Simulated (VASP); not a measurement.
# InGa3P4 (P4/mmm) in VASP: notebook

InGa3P4 is run at these levels: PBE; tasks: single point.

Program: VASP 6.6.1. These are calculated values, not measurements. Logs are shortened: lines on timing, memory, paths and dates and some standing lists are left out, and cuts for length are marked.

### Step 1. The cell of the first run

The structure is tetragonal, space group P4/mmm (No. 123). The conventional cell has a = 3.816 Å, b = 3.816 Å, c = 10.153 Å, α = 90.00°, β = 90.00°, γ = 90.00°. Within 3.6 Å of In (site symmetry 4/mmm) lie 6 P at 2.70 Å. Ga (site symmetry 4mm) has 6 P at 2.47 to 2.70 Å within 3.3 Å. Ga (site symmetry 4/mmm) has 6 P at 2.37 to 2.70 Å within 3.1 Å. Within 3.4 Å of P (site symmetry 4/mmm) lie 2 Ga at 2.61 Å and 4 In at 2.70 Å. P (site symmetry 4mm) has 5 Ga at 2.37 to 2.70 Å and 1 In at 2.70 Å within 3.1 Å. P (site symmetry 4/mmm) has 6 Ga at 2.47 to 2.70 Å within 3.3 Å.

### Step 2. Single point, PBE

Contents of INCAR:

```
PREC     = Accurate       # precision mode
ENCUT    = 520            # plane-wave cutoff, eV
EDIFF    = 1E-6           # SCF threshold, eV
ISMEAR   = 0              # smearing method
SIGMA    = 0.1            # smearing width, eV
LREAL    = False          # projectors in reciprocal space
LASPH    = True           # aspherical terms in the spheres
NELM     = 100            # most SCF steps
ALGO     = Normal         # electronic algorithm
ISIF     = 2              # what is computed and relaxed
LWAVE    = False          # write WAVECAR
LCHARG   = True           # write CHGCAR
GGA      = PE             # functional
LELF     = True           # ELF
LVHAR    = True         
NBANDS   = 46             # bands
```

Contents of KPOINTS:

```
regular mesh
0
Gamma
  4 4 2
```

Contents of POSCAR:

```
InGa3P4
1.0
    3.8159040869      0.0000000000      0.0000000000
    0.0000000000      3.8159040869      0.0000000000
    0.0000000000      0.0000000000     10.1526428290
In Ga P
1 3 4
Direct
    0.5000000000      0.5000000000      0.5000000000
    0.0000000000      0.0000000000      0.7570894699
    0.0000000000      0.0000000000      0.2429105301
    0.5000000000      0.5000000000      0.0000000000
    0.0000000000      0.0000000000      0.5000000000
    0.5000000000      0.5000000000      0.2338620492
    0.0000000000      0.0000000000      0.0000000000
    0.5000000000      0.5000000000      0.7661379508
```

Potentials or basis: VASP PAW PBE potentials, release 64 (In_d, Ga_d, P).

Started as:

```console
cat potpaw_PBE.64/In_d/POTCAR potpaw_PBE.64/Ga_d/POTCAR potpaw_PBE.64/P/POTCAR > POTCAR
mpirun -np 1 vasp_std > vasp.out
```

OUTCAR:

```text
PREC = Accurate
   ENCUT = 520
   EDIFF = 1E-6
   ISMEAR = 0
   LREAL = False
   LASPH = True
   NELM = 100
   ISIF = 2
   GGA = PE

 ion  position               nearest neighbor table
   1  0.500  0.500  0.500-   5 2.70   5 2.70   5 2.70   5 2.70   8 2.70   6 2.70
   2  0.000  0.000  0.757-   7 2.47   5 2.61   8 2.70   8 2.70   8 2.70   8 2.70
   3  0.000  0.000  0.243-   7 2.47   5 2.61   6 2.70   6 2.70   6 2.70   6 2.70
   4  0.500  0.500  0.000-   6 2.37   8 2.37   7 2.70   7 2.70   7 2.70   7 2.70
   5  0.000  0.000  0.500-   2 2.61   3 2.61   1 2.70   1 2.70   1 2.70   1 2.70
   6  0.500  0.500  0.234-   4 2.37   3 2.70   3 2.70   3 2.70   3 2.70   1 2.70
   7  0.000  0.000  0.000-   2 2.47   3 2.47   4 2.70   4 2.70   4 2.70   4 2.70
   8  0.500  0.500  0.766-   4 2.37   2 2.70   2 2.70   2 2.70   2 2.70   1 2.70

  LATTYP: Found a simple tetragonal cell.
 ALAT       =     3.8159040869
 C/A-ratio  =     2.6606126878

  Lattice vectors:

 A1 = (   3.8159040869,   0.0000000000,   0.0000000000)
 A2 = (   0.0000000000,   3.8159040869,   0.0000000000)
 A3 = (   0.0000000000,   0.0000000000,  10.1526428290)

Analysis of symmetry for initial positions (statically):
=====================================================================
 Subroutine PRICEL returns:
 Original cell was already a primitive cell.

 Routine SETGRP: Setting up the symmetry group for a
 simple tetragonal supercell.

 Subroutine GETGRP returns: Found 16 space group operations
 (whereof 16 operations were pure point group operations)
 out of a pool of 16 trial point group operations.

The static configuration has the point symmetry D_4h.

Analysis of symmetry for dynamics (positions and initial velocities):
=====================================================================
 Subroutine PRICEL returns:
 Original cell was already a primitive cell.

 Routine SETGRP: Setting up the symmetry group for a
 simple tetragonal supercell.

 Subroutine GETGRP returns: Found 16 space group operations
 (whereof 16 operations were pure point group operations)
 out of a pool of 16 trial point group operations.

The dynamic configuration has the point symmetry D_4h.

 Subroutine INISYM returns: Found 16 space group operations
 (whereof 16 operations are pure point group operations),
 and found     1 'primitive' translations

----------------------------------------------------------------------------------------

                                     Primitive cell

  volume of cell :     147.8339

  direct lattice vectors                    reciprocal lattice vectors
     3.815904087  0.000000000  0.000000000     0.262061094  0.000000000  0.000000000
     0.000000000  3.815904087  0.000000000     0.000000000  0.262061094  0.000000000
     0.000000000  0.000000000 10.152642829     0.000000000  0.000000000  0.098496521

  length of vectors
     3.815904087  3.815904087 10.152642829     0.262061094  0.262061094  0.098496521

  position of ions in fractional coordinates (direct lattice)
     0.500000000  0.500000000  0.500000000
     0.000000000  0.000000000  0.757089470
     0.000000000  0.000000000  0.242910530
     0.500000000  0.500000000  0.000000000
     0.000000000  0.000000000  0.500000000
     0.500000000  0.500000000  0.233862049
     0.000000000  0.000000000  0.000000000
     0.500000000  0.500000000  0.766137951

  ion indices of the primitive-cell ions
   primitive index   ion index
                 1           1
                 2           2
                 3           3
                 4           4
                 5           5
                 6           6
                 7           7
                 8           8

----------------------------------------------------------------------------------------

 KPOINTS: regular mesh

Automatic generation of k-mesh.
 Grid dimensions read from file:
 generate k-points for:    4    4    2

 Generating k-lattice:

  Cartesian coordinates                     Fractional coordinates (reciprocal lattice)
     0.065515274  0.000000000  0.000000000     0.250000000  0.000000000  0.000000000
     0.000000000  0.065515274  0.000000000     0.000000000  0.250000000  0.000000000
     0.000000000  0.000000000  0.049248261     0.000000000  0.000000000  0.500000000

  Length of vectors
     0.065515274  0.065515274  0.049248261

  Shift w.r.t. Gamma in fractional coordinates (k-lattice)
     0.000000000  0.000000000  0.000000000

 Subroutine IBZKPT returns following result:
 ===========================================

 Found     12 irreducible k-points:

 Following reciprocal coordinates:
            Coordinates               Weight
  0.000000  0.000000  0.000000      1.000000
  0.250000  0.000000  0.000000      4.000000
  0.500000  0.000000  0.000000      2.000000
  0.250000  0.250000  0.000000      4.000000
  0.500000  0.250000  0.000000      4.000000
  0.500000  0.500000  0.000000      1.000000
  0.000000  0.000000  0.500000      1.000000
  0.250000  0.000000  0.500000      4.000000
  0.500000  0.000000  0.500000      2.000000
  0.250000  0.250000  0.500000      4.000000
  0.500000  0.250000  0.500000      4.000000
  0.500000  0.500000  0.500000      1.000000
   k-points           NKPTS =     12   k-points in BZ     NKDIM =     12   number of bands    NBANDS=     46
   number of dos      NEDOS =    301   number of ions     NIONS =      8
   total plane-waves  NPLWV =  62720
   dimension x,y,z NGX =    28 NGY =   28 NGZ =   80
   dimension x,y,z NGXF=    56 NGYF=   56 NGZF=  160
   ions per type =               1   3   4
   NGX,Y,Z   is equivalent  to a cutoff of  12.20, 12.20, 13.10 a.u.
   NGXF,Y,Z  is equivalent  to a cutoff of  24.40, 24.40, 26.20 a.u.
 SYSTEM =  unknown system
   PREC   = accura    normal or accurate (medium, high low for compatibility)
   ISTART =      0    job   : 0-new  1-cont  2-samecut
   ICHARG =      2    charge: 1-file 2-atom 10-const
   ISPIN  =      1    spin polarized calculation?
   LNONCOLLINEAR =      F non collinear calculations
   LSORBIT =      F    spin-orbit coupling
   LASPH  =      T    aspherical Exc in radial PAW
   ENCUT  =  520.0 eV  38.22 Ry    6.18 a.u.   7.10  7.10 18.88*2*pi/ulx,y,z
   NELM   =    100;   NELMIN=  2; NELMDL= -5     # of ELM steps
   EDIFF  = 0.1E-05   stopping-criterion for ELM
   LREAL  =      F    real-space projection
   EDIFFG = 0.1E-04   stopping-criterion for IOM
   NSW    =      0    number of steps for IOM
   IBRION =     -1    ionic relax: 0-MD 1-quasi-New 2-CG
   NFREE  =      0    steps in history (QN), initial steepest desc. (CG)
   ISIF   =      2    stress and relaxation
   ISYM   =      2    0-nonsym 1-usesym 2-fastsym
   POTIM  = 0.5000    time-step for ionic-motion
   TEBEG  =    0.0;   TEEND  =   0.0 temperature during run
   PSTRESS=    0.0 pullay stress
   NELECT =      72.0000    total number of electrons
   NUPDOWN=      -1.0000    fix difference up-down
   EMIN   =  10.00;   EMAX   =-10.00  energy-range for DOS
   EFERMI =   0.00;   METHOD = LEGACY
   ISMEAR =     0;   SIGMA  =   0.10  broadening in eV -4-tet -1-fermi 0-gaus
   EFERMI_NEDOS =   21; number of points for ismear=-14 and -15
   IALGO  =     38    algorithm
   IMIX   =      4    mixing-type and parameters
     AMIX     =   0.40;   BMIX     =  1.00
     AMIX_MAG =   1.60;   BMIX_MAG =  1.00
  volume/ion in A,a.u.               =      18.48       124.70
  Fermi-wavevector in a.u.,A,eV,Ry     =   1.288035  2.434033 22.572530  1.659034
  Thomas-Fermi vector in A             =   2.420013
   LORBIT       =      0    0 simple, 1 ext, 2 COOP (PROOUT), +10 PAW based schemes
   GGA     = PE    functional components
   LHFCALC =     F    Hartree Fock is set to
   AEXX    =    0.0000 exact exchange contribution
   IVDW    =     0    specifies the selected vdW correction
   LEPSILON=     F    determine dielectric tensor
   LRPA    =     F    only Hartree local field effects (RPA)
 non-spin polarized calculation
 Gauss-broadening in eV      SIGMA  =   0.10
  energy-cutoff  :      520.00
  volume of cell :      147.83
 maximum number of plane-waves:      4008
   NGX = 15   NGY = 15   NGZ = 37

 number of electron      72.0000059 magnetization

 Free energy of the ion-electron system (eV)
  ---------------------------------------------------
  ext. energy  EPLUGINS =         0.00000000
  ---------------------------------------------------
  free energy    TOTEN  =       -32.19392751 eV

  energy without entropy =      -32.17060061  energy(sigma->0) =      -32.18226406

 E-fermi :   6.5477     XC(G=0): -10.7186

 val. band max:        6.4705202713   @ k =   0.5000   0.5000   0.5000
 cond. band min:       6.6023410560   @ k =   0.5000   0.2500   0.5000
 fundamental gap:      0.1318207847
 Fermi energy:         6.5477124696

 k-point     1 :       0.0000    0.0000    0.0000
  band No.  band energies     occupation
      1      -8.4197      2.00000
      2      -8.2795      2.00000
      3      -8.2674      2.00000
      4      -8.2216      2.00000
      5      -8.2172      2.00000
      6      -8.2001      2.00000
[... 38 lines left out ...]
     45      13.3073      0.00000
     46      13.3725      0.00000

 k-point     2 :       0.2500    0.0000    0.0000
  band No.  band energies     occupation
      1      -8.3749      2.00000
      2      -8.2667      2.00000
      3      -8.2538      2.00000
      4      -8.2306      2.00000
      5      -8.2161      2.00000
      6      -8.2084      2.00000
[... 38 lines left out ...]
     45      11.2918      0.00000
     46      11.7858      0.00000

 k-point     3 :       0.5000    0.0000    0.0000
  band No.  band energies     occupation
      1      -8.3177      2.00000
      2      -8.2800      2.00000
      3      -8.2438      2.00000
      4      -8.2434      2.00000
      5      -8.2330      2.00000
      6      -8.2196      2.00000
[... 38 lines left out ...]
     45      10.6315      0.00000
     46      10.9534      0.00000

 k-point     4 :       0.2500    0.2500    0.0000
  band No.  band energies     occupation
      1      -8.3681      2.00000
      2      -8.2982      2.00000
      3      -8.2508      2.00000
      4      -8.2448      2.00000
      5      -8.2313      2.00000
      6      -8.2190      2.00000
[... 332 lines left out ...]
     45      11.9523      0.00000
     46      12.2473      0.00000

 k-point    11 :       0.5000    0.2500    0.5000
  band No.  band energies     occupation
      1      -8.3440      2.00000
      2      -8.3183      2.00000
      3      -8.3037      2.00000
      4      -8.2840      2.00000
      5      -8.2194      2.00000
      6      -8.2170      2.00000
[... 38 lines left out ...]
     45      12.6453      0.00000
     46      12.8244      0.00000

 k-point    12 :       0.5000    0.5000    0.5000
  band No.  band energies     occupation
      1      -8.3896      2.00000
      2      -8.3765      2.00000
      3      -8.3569      2.00000
      4      -8.3262      2.00000
      5      -8.2132      2.00000
      6      -8.2052      2.00000
[... 38 lines left out ...]
     45      14.2149      0.00000
     46      14.5745      0.00000

------------------------ aborting loop because EDIFF is reached ----------------------------------------

  FORCE on cell =-STRESS in cart. coord.  units (eV):
  Direction    XX          YY          ZZ          XY          YZ          ZX
  --------------------------------------------------------------------------------------
  -------------------------------------------------------------------------------------
  Total       -0.0632609     -0.0632609      0.1693282      0.0000000      0.0000000      0.0000000
  in kB       -0.6856020     -0.6856020      1.8351261      0.0000000      0.0000000      0.0000000
  external PRESSURE =       0.1546407 kB  Pullay stress =       0.0000000 kB

 VOLUME and BASIS-vectors are now :
 -----------------------------------------------------------------------------
  energy-cutoff  :      520.00
  volume of cell :      147.83
      direct lattice vectors                 reciprocal lattice vectors
     3.815904087  0.000000000  0.000000000     0.262061094  0.000000000  0.000000000
     0.000000000  3.815904087  0.000000000     0.000000000  0.262061094  0.000000000
     0.000000000  0.000000000 10.152642829     0.000000000  0.000000000  0.098496521

 POSITION                                       TOTAL-FORCE (eV/Angst)
 -----------------------------------------------------------------------------------
      1.90795      1.90795      5.07632         0.000000      0.000000     -0.000000
      0.00000      0.00000      7.68646         0.000000      0.000000     -0.000778
      0.00000      0.00000      2.46618         0.000000      0.000000      0.000778
      1.90795      1.90795      0.00000         0.000000      0.000000     -0.000000
      0.00000      0.00000      5.07632         0.000000      0.000000     -0.000000
      1.90795      1.90795      2.37432        -0.000000     -0.000000     -0.033696
      0.00000      0.00000      0.00000         0.000000      0.000000     -0.000000
      1.90795      1.90795      7.77832         0.000000      0.000000      0.033696
 -----------------------------------------------------------------------------------
    total drift:                                0.000000      0.000000      0.000000

  FREE ENERGIE OF THE ION-ELECTRON SYSTEM (eV)
  ---------------------------------------------------
  free  energy   TOTEN  =       -32.1939275121 eV

  energy  without entropy=      -32.1706006119  energy(sigma->0) =      -32.18226406
```

It took 100 s on 1 thread of Oxide Virtual Turin-like, shared host; peak memory 0.23 GiB.

Results:

- Free energy: -32.1939 eV
- Pressure: 0.0 GPa
- Largest force: 0.034 eV/Å
- Band gap on the k mesh: zero (bands 36 and 37 overlap by 2.17 eV)

Forces in eV/Å, atoms in the order of the input:
```
In   0.000  0.000  0.000
Ga   0.000  0.000 -0.001
Ga   0.000  0.000  0.001
Ga   0.000  0.000  0.000
P    0.000  0.000  0.000
P    0.000  0.000 -0.034
P    0.000  0.000  0.000
P    0.000  0.000  0.034
```

Stress tensor (GPa, compression positive):
```
-0.07  0.00  0.00
 0.00 -0.07  0.00
 0.00  0.00  0.18
```

Levels at points of the mesh, in eV from the Fermi level:
| k point | band 33 | band 34 | band 35 | band 36 | band 37 | band 38 | band 39 | band 40 |
| --- | --- | --- | --- | --- | --- | --- | --- | --- |
| (0.00, 0.00, 0.00) | -1.61 | -1.61 | -0.83 | 0.09 | 0.09 | 0.84 | 1.19 | 1.39 |
| (0.50, 0.00, 0.00) | -0.13 | -0.08 | 0.10 | 0.11 | 1.23 | 1.76 | 2.47 | 2.60 |
| (0.50, 0.50, 0.00) | -3.08 | -2.95 | -2.92 | -2.56 | -2.06 | -2.06 | 2.71 | 3.28 |
| (0.00, 0.00, 0.50) | -1.88 | -1.65 | -0.81 | -0.81 | -0.27 | -0.27 | 2.86 | 3.12 |
| (0.50, 0.00, 0.50) | -0.51 | -0.45 | -0.30 | -0.23 | 1.60 | 1.77 | 1.90 | 2.24 |
| (0.50, 0.50, 0.50) | -3.22 | -3.22 | -2.64 | -2.64 | -0.12 | -0.09 | -0.08 | 0.69 |

Caveat: the k points lie up to 0.41 Å⁻¹ apart, too coarse for converged energies and pressures of a metal; spin-orbit coupling is left out, which moves the levels of the heavy elements.

### Step 3. Single point, PBE

This run uses another cell than the first one, of 20.16 Å³/atom.

Contents of INCAR:

```
SYSTEM = InGa3P4
PREC     = Accurate       ! precision mode
ENCUT    = 520            ! plane-wave cutoff, eV
EDIFF    = 1E-6           ! SCF threshold, eV
ISMEAR   = 0              ! smearing method
SIGMA    = 0.1            ! smearing width, eV
LREAL    = .FALSE.        ! projectors in reciprocal space
LASPH    = .TRUE.         ! aspherical terms in the spheres
NELM     = 100            ! most SCF steps
ALGO     = Normal         ! electronic algorithm
ISIF     = 2              ! what is computed and relaxed
LWAVE    = .FALSE.        ! write WAVECAR
LCHARG   = .FALSE.        ! write CHGCAR
GGA      = PE             ! functional
NBANDS   = 46             ! bands
```

Contents of KPOINTS:

```
regular mesh
0
G
  4 4 2
  0 0 0
```

Contents of POSCAR:

```
InGa3P4
1.0
    3.8490441700      0.0000000000      0.0000000000
    0.0000000000      3.8490441700      0.0000000000
    0.0000000000      0.0000000000     10.8867409300
In Ga P
1 3 4
Direct
    0.5000000000      0.5000000000      0.5000000000
    0.0000000000      0.0000000000      0.7500000000
    0.0000000000      0.0000000000      0.2500000000
    0.5000000000      0.5000000000      0.0000000000
    0.0000000000      0.0000000000      0.5000000000
    0.5000000000      0.5000000000      0.2500000000
    0.0000000000      0.0000000000      0.0000000000
    0.5000000000      0.5000000000      0.7500000000
```

Potentials or basis: VASP PAW PBE potentials, release 64 (In_d, Ga_d, P).

Started as:

```console
cat potpaw_PBE.64/In_d/POTCAR potpaw_PBE.64/Ga_d/POTCAR potpaw_PBE.64/P/POTCAR > POTCAR
mpirun -np 1 vasp_std > vasp.out
```

It took 2.5 min on 1 thread of Oxide Virtual Turin-like, shared host; peak memory 0.26 GiB.

Results (log left out):

- Free energy: -31.5956 eV
- Pressure: -5.6 GPa
- Largest force: 0.310 eV/Å
- Band gap on the k mesh: zero (bands 36 and 37 overlap by 2.44 eV)

Forces on the atoms (eV/Å):
```
In   0.000  0.000  0.000
Ga   0.000  0.000  0.161
Ga   0.000  0.000 -0.161
Ga   0.000  0.000  0.000
P    0.000  0.000  0.000
P    0.000  0.000 -0.310
P    0.000  0.000  0.000
P    0.000  0.000  0.310
```

Stress tensor (GPa, compression positive):
```
-4.62  0.00  0.00
 0.00 -4.62  0.00
 0.00  0.00 -7.65
```

Levels at points of the mesh, in eV from the Fermi level:
| k point | band 33 | band 34 | band 35 | band 36 | band 37 | band 38 | band 39 | band 40 |
| --- | --- | --- | --- | --- | --- | --- | --- | --- |
| (0.00, 0.00, 0.00) | -1.30 | -1.30 | -0.11 | -0.11 | -0.09 | 0.04 | 0.42 | 0.87 |
| (0.50, 0.00, 0.00) | 0.09 | 0.11 | 0.12 | 0.17 | 1.81 | 2.03 | 2.71 | 2.72 |
| (0.50, 0.50, 0.00) | -3.39 | -2.92 | -2.28 | -2.28 | -2.27 | -2.26 | 1.92 | 2.32 |
| (0.00, 0.00, 0.50) | -1.95 | -1.56 | -0.59 | -0.59 | -0.47 | -0.47 | 2.08 | 2.53 |
| (0.50, 0.00, 0.50) | -0.05 | -0.02 | -0.01 | -0.01 | 2.16 | 2.17 | 2.17 | 2.57 |
| (0.50, 0.50, 0.50) | -2.94 | -2.94 | -2.80 | -2.80 | -0.32 | -0.25 | -0.24 | 0.19 |

Caveat: the k points lie up to 0.41 Å⁻¹ apart, too coarse for converged energies and pressures of a metal; spin-orbit coupling is left out, which moves the levels of the heavy elements.

The gap in the log of VASP goes by the Fermi energy; the results here count the filled bands.